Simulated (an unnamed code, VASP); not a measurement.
## Two plane-wave programs on Sn3Se2S

```xyz
12
Lattice="4.2223 0.0000 0.0000 0.0221 8.8233 0.0000 0.0039 0.5935 9.0015" Properties=species:S:1:pos:R:3 pbc="T T T"
Sn    3.1932    4.3818    1.9257
Sn    3.2027    7.3810    4.8414
Sn    3.1797    1.7292    7.9012
Sn    1.0667    2.2247    4.3914
Sn    1.0742    5.2769    7.2580
Sn    1.0744    7.8829    1.2842
Se    3.1774    6.5729    8.6934
Se    3.1580    0.3278    2.7494
Se    1.0797    8.8832    6.0849
Se    1.0533    2.6662    0.1094
S     3.1678    3.3060    5.8176
S     1.0631    5.8685    2.9522
```

Change from the starting cell: the structure that the rattled cell fell into.

Alike in both runs: task single point; functional PBE; k mesh 4 × 2 × 2; occupations gaussian, width 0.1 eV; no spin polarisation.

```csv
,VASP,unnamed code
version,VASP 6.6.1,unnamed code
potentials or method,"VASP PAW PBE potentials, release 64 (Sn_d, Se, S)","scalar-relativistic, plane waves, PAW"
plane-wave cutoff (eV),500,420
valence electrons in the cell,120,160
```

|  | VASP | unnamed code | unnamed code less VASP |
| --- | --- | --- | --- |
| gap on the k mesh at the Fermi level (eV) | 0.61 | 0.62 | +0.010 |
| least direct gap on the mesh (eV) | 0.67 | 0.67 | +0.007 |
| pressure (GPa) | 0.0 | 0.0 | -0.01 |
| traceless stress, the component that is largest in VASP (GPa) | -0.06 | -0.07 | -0.002 |
| rms of the force components (eV/Å) | 0.011 | 0.007 | -0.0040 |

Atom by atom the forces differ by 0.006 eV/Å (rms over components). VASP's potentials hold 120 valence electrons a cell and the unnamed code's 160, so a difference there can come from the potentials and not from the codes.

Cost of the runs:

- unnamed code: 7 s of wall time on 4 threads of an AMD EPYC 7R43 (Zen 3), started by `dft run input.yaml --threads 4 --pin off --max-ram 8192MiB --backend cpu --events-out ev --progress --plain --runs-dir out`.

Each run was timed once on a shared host, so it is rough. A run may also have computed things that aren't shown. The unnamed code was a development build. These times show the scale of the cost.
